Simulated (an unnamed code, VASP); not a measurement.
# Ta4Ti: VASP beside the unnamed code

File INCAR:

```
SYSTEM = Ta4Ti
PREC = Accurate ; ENCUT = 520
EDIFF = 1E-7 ; ISMEAR = 0
SIGMA = 0.1 ; LREAL = .FALSE.
LASPH = .TRUE. ; NELM = 80
ALGO = Fast ; ISIF = 2
LWAVE = .FALSE. ; LCHARG = .FALSE.
GGA = PE ; NBANDS = 67
```

The input KPOINTS:

```
regular mesh
0
G
  3 3 4
  0 0 0
```

The input POSCAR:

```
Ta4Ti
1.0
    6.4111525800      0.0000000000      0.0000000000
   -3.2055762900      5.5522210000      0.0000000000
    0.0000000000      0.0000000000      4.7672780300
Ti Ta
2 8
Direct
    0.3333333300      0.6666666700      0.0000000000
    0.6666666700      0.3333333300      0.0000000000
    0.0547175500      0.3384947400      0.5000000000
    0.6615052600      0.7162228100      0.5000000000
    0.2837771900      0.9452824500      0.5000000000
    0.9452824500      0.6615052600      0.5000000000
    0.3384947400      0.2837771900      0.5000000000
    0.7162228100      0.0547175500      0.5000000000
    0.3333333300      0.6666666700      0.5000000000
    0.6666666700      0.3333333300      0.5000000000
```

Input for the unnamed code:

```yaml
crystal:
  lattice:
    - [6.41115258, 0.0, 0.0]
    - [-3.20557629, 5.552221, 0.0]
    - [0.0, 0.0, 4.76727803]
  atoms:
    - { symbol: Ti, position: [0.33333333, 0.66666667, 0.0] }
    - { symbol: Ti, position: [0.66666667, 0.33333333, 0.0] }
    - { symbol: Ta, position: [0.05471755, 0.33849474, 0.5] }
    - { symbol: Ta, position: [0.66150526, 0.71622281, 0.5] }
    - { symbol: Ta, position: [0.28377719, 0.94528245, 0.5] }
    - { symbol: Ta, position: [0.94528245, 0.66150526, 0.5] }
    - { symbol: Ta, position: [0.33849474, 0.28377719, 0.5] }
    - { symbol: Ta, position: [0.71622281, 0.05471755, 0.5] }
    - { symbol: Ta, position: [0.33333333, 0.66666667, 0.5] }
    - { symbol: Ta, position: [0.66666667, 0.33333333, 0.5] }
basis:
  ecutwfc: 420
kpoints:
  mp_grid: { grid: [3, 3, 4] }
hamiltonian:
  xc: pbe
scf:
  occupations: { method: gaussian, width: 0.1 }
  lower_state_search: "off"
output:
  forces: true
  stress: true
  eigenvalues: true
```

Alike in both runs: task single point; functional PBE; k mesh 3 × 3 × 4; occupations gaussian, width 0.1 eV; no spin polarisation.

|  | VASP | unnamed code |
| --- | --- | --- |
| version | VASP 6.6.1 | unnamed code |
| potentials or method | VASP PAW PBE potentials, release 64 (Ti_sv, Ta_pv) | scalar-relativistic, plane waves, PAW |
| plane-wave cutoff (eV) | 520 | 420 |
| valence electrons in the cell | 112 | 128 |

|  | VASP | unnamed code | unnamed code less VASP |
| --- | --- | --- | --- |
| gap on the k mesh at the Fermi level (eV) | none | none | - |
| rms of the force components (eV/Å) | 4.438 | 4.502 | +0.0632 |

Atom by atom the forces differ by 0.083 eV/Å (rms over components). A gap of «none» marks a metal or a gap that the smearing closes. VASP's potentials hold 112 valence electrons a cell and the unnamed code's 128, so a difference there can come from the potentials and not from the codes.

The k mesh is coarse, so the values compare programs but aren't converged. Neither program's run includes spin-orbit coupling.

Cost of the runs:

- unnamed code: 19 s of wall time on 1 thread of an AMD EPYC (Zen 3), started by `dft run input.yaml --threads 1 --pin off --max-ram 2560MiB --backend cpu --events-out ev --progress --plain --runs-dir out`.

Each time is that of a single run on a shared host, so it is rough. A time includes anything else that the run computed. The unnamed code was a development build.
